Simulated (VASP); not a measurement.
Fe:

```xyz
1
Lattice="-1.4333 1.4333 1.4333 1.4333 -1.4333 1.4333 1.4333 1.4333 -1.4333" Properties=species:S:1:pos:R:3 pbc="T T T"
Fe    0.0000    0.0000    0.0000
```

Base run:

* Program: VASP 6.6.1
* Functional: PBE
* Potentials or basis: VASP PAW PBE potentials, release 64 (Fe)
* Cutoff: 600 eV
* k mesh: 13 × 13 × 13
* Occupations: gaussian, width 0.05 eV
* Spin: collinear spin, ferromagnetic start
* Starting moments: [0.5] μB
* Fixed moment: 0.5 μB

Its results: pressure -22.5 GPa; site moments Fe +0.51 μB.

The run is repeated on the same cell with these changes: fixed moment from 0.5 μB to 2.51 μB; moments at the start from [0.5] to [2.51]. What comes out?

Pressure -0.7 GPa; site moments Fe +2.50 μB.

Caveats: the total moment is fixed, so each spin has its own Fermi level and the state may be an excited one; the cell stands under tension (at least some runs).

Time and hardware: of two timed runs behind this (PBE single point), the shorter took 22 s of wall time and the longer 32 s, on one MPI rank of Intel Xeon (Emerald Rapids) or Intel Xeon 8481C. Launch command: `mpirun -np 1 vasp_std > vasp.out`. The hosts were shared with other jobs.
